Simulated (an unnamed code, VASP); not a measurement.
# SnH: VASP beside the unnamed code

File INCAR:

```
SYSTEM = SnH
PREC = Accurate
ENCUT = 600
EDIFF = 1E-6
ISMEAR = 0
SIGMA = 0.1
LREAL = .False.
LASPH = .True.
NELM = 60
ALGO = Normal
ISIF = 3
LWAVE = .False.
LCHARG = .False.
GGA = PE
IBRION = 2
NSW = 100
EDIFFG = -0.01
```

Contents of KPOINTS:

```
Automatic mesh
0
Gamma
  14 14 10
  0 0 0
```

POSCAR

```
SnH
1.0
    3.5654139301      0.0000000000      0.0000000000
    0.0000000000      3.5654139301      0.0000000000
    0.0000000000      0.0000000000      5.1076696169
Sn H
2 2
Direct
    0.0000000000      0.5000000000      0.2791603304
    0.5000000000      0.0000000000      0.7208396696
    0.0000000000      0.0000000000      0.0000000000
    0.5000000000      0.5000000000      0.0000000000
```

Input for the unnamed code:

```yaml
crystal:
  lattice:
    - [3.5654139301, 0.0, 0.0]
    - [0.0, 3.5654139301, 0.0]
    - [0.0, 0.0, 5.1076696169]
  atoms:
    - { symbol: Sn, position: [0.0, 0.5, 0.2791603304] }
    - { symbol: Sn, position: [0.5, 0.0, 0.7208396696] }
    - { symbol: H, position: [0.0, 0.0, 0.0] }
    - { symbol: H, position: [0.5, 0.5, 0.0] }
basis:
  ecutwfc: 420
kpoints:
  mp_grid: { grid: [14, 14, 10] }
hamiltonian:
  xc: pbe
scf:
  occupations: { method: gaussian, width: 0.1 }
output:
  forces: true
  stress: true
  eigenvalues: true
  write_density: true
  write_potential: true
  elf: true
  volumetric_format: npy
relax:
  adjacent_minimum: "off"
  f_tol: 0.01
  max_steps: 80
  cell: { stress_tol: 0.05 }
```

Alike in both runs: task relaxation of cell and atoms; functional PBE; k mesh 14 × 14 × 10; occupations gaussian, width 0.1 eV; no spin polarisation.

```csv
,VASP,unnamed code
version,VASP 6.6.1,unnamed code
potentials or method,"VASP PAW PBE potentials, release 64 (Sn_d, H)","scalar-relativistic, plane waves, PAW"
plane-wave cutoff (eV),600,420
valence electrons in the cell,30,30
```

|  | VASP | unnamed code | unnamed code less VASP |
| --- | --- | --- | --- |
| gap on the k mesh at the Fermi level, each at its own relaxed structure (eV) | none | none | - |
| relaxed volume (Å³/atom) | 16.25 | 16.25 | 0.000 |
| relaxed length of the cell vector where the two differ most in proportion (Å) | 5.325 | 5.331 | +0.0061 |

A gap of «none» marks a metal or a gap that the smearing closes.

Run times:

|  | VASP | unnamed code |
| --- | --- | --- |
| wall time | not given | 71 s |
| run on | 1 core | 1 thread |
| processor | AMD EPYC 9R45 (Zen 5) | Intel Xeon 6975P-C (Granite Rapids) |
| launch command | `mpirun -np 1 vasp_std > vasp.out` | `dft run input.yaml --threads 1 --pin off --max-ram 2560MiB --backend cpu --events-out ev --progress --plain --runs-dir out` |

Each run was timed once on a shared host, so it is rough. The unnamed code's time covers its whole relaxation, of 9 steps. The unnamed code was a development build. These times show the scale of the cost.
